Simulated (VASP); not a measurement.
# CrO2 (P4_2/mnm) in VASP: single point with PBE+U

Aim: the single point of CrO2 with PBE+U.

Program: VASP 6.6.1. These are calculated values, not measurements. Logs are shortened: lines on timing, memory, paths and dates and some standing lists are left out, and cuts for length are marked.

## (1) The cell of the first run

The structure is tetragonal, space group P4_2/mnm (No. 136). The conventional cell has a = 4.421 Å, b = 4.421 Å, c = 2.917 Å, α = 90.00°, β = 90.00°, γ = 90.00°. Within 2.5 Å of Cr (site symmetry mmm) lie 6 O at 1.88 to 1.92 Å. O (site symmetry m2m) has 3 Cr at 1.88 to 1.92 Å and 1 O at 2.49 Å within 2.5 Å.

## (2) Single point, PBE+U, collinear spin, ferromagnetic start

The input, INCAR:

```
SYSTEM = CrO2
PREC     = Accurate       ! precision mode
ENCUT    = 700            ! plane-wave cutoff, eV
EDIFF    = 1E-6           ! SCF threshold, eV
ISMEAR   = 1              ! smearing method
SIGMA    = 0.2            ! smearing width, eV
LREAL    = .False.        ! projectors in reciprocal space
LASPH    = .True.         ! aspherical terms in the spheres
NELM     = 200            ! most SCF steps
ALGO     = Normal         ! electronic algorithm
ISIF     = 2              ! what is computed and relaxed
LWAVE    = .False.        ! write WAVECAR
LCHARG   = .False.        ! write CHGCAR
ISPIN    = 2              ! spin polarisation
MAGMOM   = 3 3 0 0 0 0    ! initial moments
LORBIT   = 11             ! projections on sites
LMAXMIX  = 4              ! l up to which the mixer works
LDAU     = .True.         ! DFT+U
LDAUTYPE = 2            
LDAUL    = 2 -1           ! shell
LDAUU    = 3 0            ! U, eV
LDAUJ    = 0 0          
LDAUPRINT= 1            
GGA      = PE             ! functional
NBANDS   = 39             ! bands
GGA_COMPAT= .False.
```

The input, KPOINTS:

```
regular mesh
0
Gamma
  5 5 7
  0 0 0
```

The input, POSCAR:

```
CrO2
1.0
    4.4210000000      0.0000000000      0.0000000000
    0.0000000000      4.4210000000      0.0000000000
    0.0000000000      0.0000000000      2.9170000000
Cr O
2 4
Direct
    0.0000000000      0.0000000000      0.0000000000
    0.5000000000      0.5000000000      0.5000000000
    0.3010000000      0.3010000000      0.0000000000
    0.1990000000      0.8010000000      0.5000000000
    0.6990000000      0.6990000000      0.0000000000
    0.8010000000      0.1990000000      0.5000000000
```

Potentials or basis: VASP PAW PBE potentials, release 64 (Cr_sv, O).

Command:

```bash
$ cat potpaw_PBE.64/Cr_sv/POTCAR potpaw_PBE.64/O/POTCAR > POTCAR
$ mpirun -np 1 vasp_std > vasp.out
```

OUTCAR:

```text
SYSTEM = CrO2
   PREC = Accurate
   ENCUT = 700
   EDIFF = 1E-6
   ISMEAR = 1
   LREAL = .False.
   LASPH = .True.
   NELM = 200
   ISIF = 2
   ISPIN = 2
   LORBIT = 11
   GGA = PE

 ion  position               nearest neighbor table
   1  0.000  0.000  0.000-   3 1.88   5 1.88   4 1.92   6 1.92   4 1.92   6 1.92
   2  0.500  0.500  0.500-   4 1.88   6 1.88   5 1.92   3 1.92   3 1.92   5 1.92
   3  0.301  0.301  0.000-   1 1.88   2 1.92   2 1.92
   4  0.199  0.801  0.500-   2 1.88   1 1.92   1 1.92
   5  0.699  0.699  0.000-   1 1.88   2 1.92   2 1.92
   6  0.801  0.199  0.500-   2 1.88   1 1.92   1 1.92

  LATTYP: Found a simple tetragonal cell.
 ALAT       =     4.4210000000
 C/A-ratio  =     0.6598054739

  Lattice vectors:

 A1 = (   4.4210000000,   0.0000000000,   0.0000000000)
 A2 = (   0.0000000000,   4.4210000000,   0.0000000000)
 A3 = (   0.0000000000,   0.0000000000,   2.9170000000)

Analysis of symmetry for initial positions (statically):
=====================================================================
 Subroutine PRICEL returns:
 Original cell was already a primitive cell.

 Routine SETGRP: Setting up the symmetry group for a
 simple tetragonal supercell.

 Subroutine GETGRP returns: Found 16 space group operations
 (whereof  8 operations were pure point group operations)
 out of a pool of 16 trial point group operations.

The static configuration has the point symmetry D_2h.
 The point group associated with its full space group is D_4h.

Analysis of symmetry for dynamics (positions and initial velocities):
=====================================================================
 Subroutine PRICEL returns:
 Original cell was already a primitive cell.

 Routine SETGRP: Setting up the symmetry group for a
 simple tetragonal supercell.

 Subroutine GETGRP returns: Found 16 space group operations
 (whereof  8 operations were pure point group operations)
 out of a pool of 16 trial point group operations.

The dynamic configuration has the point symmetry D_2h.
 The point group associated with its full space group is D_4h.

Analysis of structural, dynamic, and magnetic symmetry:
=====================================================================
 Subroutine PRICEL returns:
 Original cell was already a primitive cell.

 Routine SETGRP: Setting up the symmetry group for a
 simple tetragonal supercell.

 Subroutine GETGRP returns: Found 16 space group operations
 (whereof  8 operations were pure point group operations)
 out of a pool of 16 trial point group operations.

The overall configuration has the point symmetry D_2h.
 The point group associated with its full space group is D_4h.

 Subroutine INISYM returns: Found 16 space group operations
 (whereof  8 operations are pure point group operations),
 and found     1 'primitive' translations

----------------------------------------------------------------------------------------

                                     Primitive cell

  volume of cell :      57.0135

  direct lattice vectors                    reciprocal lattice vectors
     4.421000000  0.000000000  0.000000000     0.226193169  0.000000000  0.000000000
     0.000000000  4.421000000  0.000000000     0.000000000  0.226193169  0.000000000
     0.000000000  0.000000000  2.917000000     0.000000000  0.000000000  0.342817964

  length of vectors
     4.421000000  4.421000000  2.917000000     0.226193169  0.226193169  0.342817964

  position of ions in fractional coordinates (direct lattice)
     0.000000000  0.000000000  0.000000000
     0.500000000  0.500000000  0.500000000
     0.301000000  0.301000000  0.000000000
     0.199000000  0.801000000  0.500000000
     0.699000000  0.699000000  0.000000000
[... 152 lines left out ...]
  o =  0.3207  v = -0.8251 -0.0000  0.5650  0.0000 -0.0000  0.0000  0.0000  0.0000  0.0000  0.0000      0.0000  0.0000  0.0000  0.0000  0.0000  0.0000  0.0000  0.0000  0.0000  0.0000
  o =  0.4382  v = -0.0000 -0.0000 -0.0000  0.0000  1.0000  0.0000  0.0000  0.0000  0.0000  0.0000      0.0000  0.0000  0.0000  0.0000  0.0000  0.0000  0.0000  0.0000  0.0000  0.0000
  o =  0.7885  v = -0.0000 -0.7071 -0.0000 -0.7071  0.0000  0.0000  0.0000  0.0000  0.0000  0.0000      0.0000  0.0000  0.0000  0.0000  0.0000  0.0000  0.0000  0.0000  0.0000  0.0000
  o =  0.8875  v = -0.5650  0.0000 -0.8251  0.0000 -0.0000  0.0000  0.0000  0.0000  0.0000  0.0000      0.0000  0.0000  0.0000  0.0000  0.0000  0.0000  0.0000  0.0000  0.0000  0.0000

atom =   2  type =  1  l = 2

 onsite density matrix

spin component  1

  0.5016  0.0000 -0.2642  0.0000 -0.0000
  0.0000  0.5387  0.0000 -0.2498  0.0000
 -0.2642  0.0000  0.7066  0.0000 -0.0000
  0.0000 -0.2498  0.0000  0.5387  0.0000
 -0.0000  0.0000 -0.0000  0.0000  0.4382

spin component  2

  0.1659  0.0000  0.0748  0.0000  0.0000
  0.0000  0.1372  0.0000  0.0719  0.0000
  0.0748  0.0000  0.0917  0.0000  0.0000
  0.0000  0.0719  0.0000  0.1372  0.0000
  0.0000  0.0000  0.0000  0.0000  0.0858

 occupancies and eigenvectors

  o =  0.0453  v =  0.0000  0.0000  0.0000  0.0000  0.0000 -0.5270  0.0000  0.8498  0.0000 -0.0000      0.0000  0.0000  0.0000  0.0000  0.0000  0.0000  0.0000  0.0000  0.0000  0.0000
  o =  0.0653  v =  0.0000  0.0000  0.0000  0.0000  0.0000  0.0000  0.7071  0.0000 -0.7071  0.0000      0.0000  0.0000  0.0000  0.0000  0.0000  0.0000  0.0000  0.0000  0.0000  0.0000
  o =  0.0858  v =  0.0000  0.0000  0.0000  0.0000  0.0000 -0.0000 -0.0000  0.0000  0.0000  1.0000      0.0000  0.0000  0.0000  0.0000  0.0000  0.0000  0.0000  0.0000  0.0000  0.0000
  o =  0.2091  v =  0.0000  0.0000  0.0000  0.0000  0.0000  0.0000 -0.7071  0.0000 -0.7071 -0.0000      0.0000  0.0000  0.0000  0.0000  0.0000  0.0000  0.0000  0.0000  0.0000  0.0000
  o =  0.2123  v =  0.0000  0.0000  0.0000  0.0000  0.0000 -0.8498  0.0000 -0.5270  0.0000 -0.0000      0.0000  0.0000  0.0000  0.0000  0.0000  0.0000  0.0000  0.0000  0.0000  0.0000
  o =  0.2888  v =  0.0000 -0.7071  0.0000 -0.7071  0.0000  0.0000  0.0000  0.0000  0.0000  0.0000      0.0000  0.0000  0.0000  0.0000  0.0000  0.0000  0.0000  0.0000  0.0000  0.0000
  o =  0.3207  v = -0.8251  0.0000 -0.5650  0.0000 -0.0000  0.0000  0.0000  0.0000  0.0000  0.0000      0.0000  0.0000  0.0000  0.0000  0.0000  0.0000  0.0000  0.0000  0.0000  0.0000
  o =  0.4382  v =  0.0000  0.0000 -0.0000  0.0000  1.0000  0.0000  0.0000  0.0000  0.0000  0.0000      0.0000  0.0000  0.0000  0.0000  0.0000  0.0000  0.0000  0.0000  0.0000  0.0000
  o =  0.7885  v =  0.0000  0.7071  0.0000 -0.7071 -0.0000  0.0000  0.0000  0.0000  0.0000  0.0000      0.0000  0.0000  0.0000  0.0000  0.0000  0.0000  0.0000  0.0000  0.0000  0.0000
  o =  0.8875  v = -0.5650  0.0000  0.8251  0.0000  0.0000  0.0000  0.0000  0.0000  0.0000  0.0000      0.0000  0.0000  0.0000  0.0000  0.0000  0.0000  0.0000  0.0000  0.0000  0.0000

 number of electron      51.9999994 magnetization       3.9999951

 Free energy of the ion-electron system (eV)
  ---------------------------------------------------
  ext. energy  EPLUGINS =         0.00000000
  ---------------------------------------------------
  free energy    TOTEN  =       -46.10349565 eV

  energy without entropy =      -46.10569971  energy(sigma->0) =      -46.10423034

 E-fermi :   6.7140     XC(G=0): -11.9296

 val. band max:        6.7070017384   @ k =   0.0000   0.0000   0.4286
 cond. band min:       6.8057189913   @ k =   0.2000   0.2000   0.4286
 fundamental gap:      0.0987172530
 Fermi energy:         6.7140401053

 spin component 1

 k-point     1 :       0.0000    0.0000    0.0000
  band No.  band energies     occupation
      1     -66.8910      1.00000
      2     -66.8855      1.00000
      3     -38.2642      1.00000
      4     -38.2642      1.00000
      5     -38.1885      1.00000
      6     -38.1885      1.00000
[... 973 lines left out ...]
     37      20.0583      0.00000
     38      20.5394      0.00000
 Fermi energy:         6.7140401053

 spin component 2

 k-point     1 :       0.0000    0.0000    0.0000
  band No.  band energies     occupation
      1     -64.4631      1.00000
      2     -64.4567      1.00000
      3     -36.0806      1.00000
      4     -36.0806      1.00000
      5     -35.8623      1.00000
      6     -35.8623      1.00000
[... 973 lines left out ...]
     37      20.5012      0.00000
     38      21.1492      0.00000
 [bands above 38 left out]

------------------------ aborting loop because EDIFF is reached ----------------------------------------

  FORCE on cell =-STRESS in cart. coord.  units (eV):
  Direction    XX          YY          ZZ          XY          YZ          ZX
  --------------------------------------------------------------------------------------
  -------------------------------------------------------------------------------------
  Total        1.9437584      1.9437584      2.8373968      0.0000000      0.0000000      0.0000000
  in kB       54.6229832     54.6229832     79.7357709      0.0000000      0.0000000      0.0000000
  external PRESSURE =      62.9939124 kB  Pullay stress =       0.0000000 kB

 VOLUME and BASIS-vectors are now :
 -----------------------------------------------------------------------------
  energy-cutoff  :      700.00
  volume of cell :       57.01
      direct lattice vectors                 reciprocal lattice vectors
     4.421000000  0.000000000  0.000000000     0.226193169  0.000000000  0.000000000
     0.000000000  4.421000000  0.000000000     0.000000000  0.226193169  0.000000000
     0.000000000  0.000000000  2.917000000     0.000000000  0.000000000  0.342817964

 POSITION                                       TOTAL-FORCE (eV/Angst)
 -----------------------------------------------------------------------------------
      0.00000      0.00000      0.00000         0.000000      0.000000      0.000000
      2.21050      2.21050      1.45850         0.000000      0.000000      0.000000
      1.33072      1.33072      0.00000        -0.000166     -0.000166      0.000000
      0.87978      3.54122      1.45850         0.000166     -0.000166      0.000000
      3.09028      3.09028      0.00000         0.000166      0.000166     -0.000000
      3.54122      0.87978      1.45850        -0.000166      0.000166     -0.000000
 -----------------------------------------------------------------------------------
    total drift:                               -0.000000      0.000000     -0.000000

  FREE ENERGIE OF THE ION-ELECTRON SYSTEM (eV)
  ---------------------------------------------------
  free  energy   TOTEN  =       -46.1034956512 eV

  energy  without entropy=      -46.1056997084  energy(sigma->0) =      -46.10423034

 total charge

# of ion       s       p       d       tot
------------------------------------------
    1        2.158   6.057   3.317  11.531
    2        2.158   6.057   3.317  11.531
    3        1.567   3.488   0.000   5.055
    4        1.567   3.488   0.000   5.055
    5        1.567   3.488   0.000   5.055
    6        1.567   3.488   0.000   5.055
--------------------------------------------------
tot         10.582  26.067   6.634  43.284

 magnetization (x)

# of ion       s       p       d       tot
------------------------------------------
    1        0.013   0.013   2.098   2.125
    2        0.013   0.013   2.098   2.125
    3       -0.005  -0.136   0.000  -0.140
    4       -0.005  -0.136   0.000  -0.140
    5       -0.005  -0.136   0.000  -0.140
    6       -0.005  -0.136   0.000  -0.140
--------------------------------------------------
tot          0.009  -0.517   4.196   3.688
```

Run time: 2.2 min. Hardware: 1 thread of Intel Xeon Platinum 8488C (Sapphire Rapids), shared host; peak memory 0.3 GiB.

What came out:

| Item | Value |
| --- | --- |
| Free energy | -46.1035 eV |
| Pressure | 6.3 GPa |
| Band gap on the k mesh | zero (filled and empty bands overlap) |
| Net moment | 4.00 μB per cell |
| Site moments | Cr +2.12; O -0.14 μB |
| Valence electrons inside the program's atomic spheres | Cr 11.53; O 5.05 |

Eigenvalues of the final occupation matrices:
| site | spin | trace | eigenvalues |
| --- | --- | --- | --- |
| site 1 d | 1 | 2.72 | 0.29 0.32 0.44 0.79 0.89 |
| site 1 d | 2 | 0.62 | 0.05 0.07 0.09 0.21 0.21 |
| site 2 d | 1 | 2.72 | 0.29 0.32 0.44 0.79 0.89 |
| site 2 d | 2 | 0.62 | 0.05 0.07 0.09 0.21 0.21 |

Caveat: the cell stands under pressure; the run started ferromagnetic, and an antiferromagnetic order may lie lower in energy. The state reached can hang on the start; a lower one may exist.

The gap in the log of VASP goes by the Fermi energy; the results here count the filled bands.